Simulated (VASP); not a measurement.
Input of a VASP 6.6.1 run:

File INCAR:

```
SYSTEM = BaHf2O5
ALGO     = Normal         ! electronic algorithm
EDIFF    = 1E-6           ! SCF threshold, eV
ENCUT    = 600            ! plane-wave cutoff, eV
GGA      = PE             ! functional
GGA_COMPAT= .False.      
ISIF     = 2              ! what is computed and relaxed
ISMEAR   = 0              ! smearing method
LASPH    = .True.         ! aspherical terms in the spheres
LCHARG   = .False.        ! write CHGCAR
LREAL    = .False.        ! projectors in reciprocal space
LWAVE    = .False.        ! write WAVECAR
NBANDS   = 40             ! bands
NELM     = 120            ! most SCF steps
PREC     = Accurate       ! precision mode
SIGMA    = 0.15           ! smearing width, eV
```

File KPOINTS:

```
k-points
0
Gamma
  4 4 4
  0 0 0
```

POSCAR

```
BaHf2O5
1.0
   -2.0671269195      2.0671269195      7.0463225899
    2.0671269195     -2.0671269195      7.0463225899
    2.0671269195      2.0671269195     -7.0463225899
Ba Hf O
1 2 5
Direct
    0.0000000000      0.0000000000      0.0000000000
    0.6439929627      0.6439929627      0.0000000000
    0.3560070373      0.3560070373      0.0000000000
    0.5000000000      0.5000000000      0.0000000000
    0.8561135149      0.3561135149      0.5000000000
    0.3561135149      0.8561135149      0.5000000000
    0.1438864851      0.6438864851      0.5000000000
    0.6438864851      0.1438864851      0.5000000000
```

Potentials or basis: VASP PAW PBE potentials, release 64 (Ba_sv, Hf_pv, O).

Launch:

```console
$ cat potpaw_PBE.64/Ba_sv/POTCAR potpaw_PBE.64/Hf_pv/POTCAR potpaw_PBE.64/O/POTCAR > POTCAR
$ mpirun -np 1 vasp_std > vasp.out
```

Problem. Estimate the pressure.

Solution. -0.7 GPa.

Problem. Predict the largest force.

Solution. 0.149 eV/Å.

Problem. Estimate the band gap on the k mesh.

Solution. 2.77 eV (least direct gap 3.36 eV).

Forces in eV/Å, atoms in the order of the input:
```
Ba   0.000  0.000  0.000
Hf   0.000  0.000 -0.149
Hf   0.000  0.000  0.149
O    0.000  0.000  0.000
O    0.000  0.000 -0.049
O    0.000  0.000 -0.049
O    0.000  0.000  0.049
O    0.000  0.000  0.049
```

Caveat: spin-orbit coupling is left out, which moves the levels of the heavy elements. A k mesh can miss the band edges.

Cost: the PBE single point behind this (8 atoms in its input) needed 3.5 min (wall time) on one MPI rank of Intel Xeon 8481C. The host was shared with other jobs, which can slow a run.
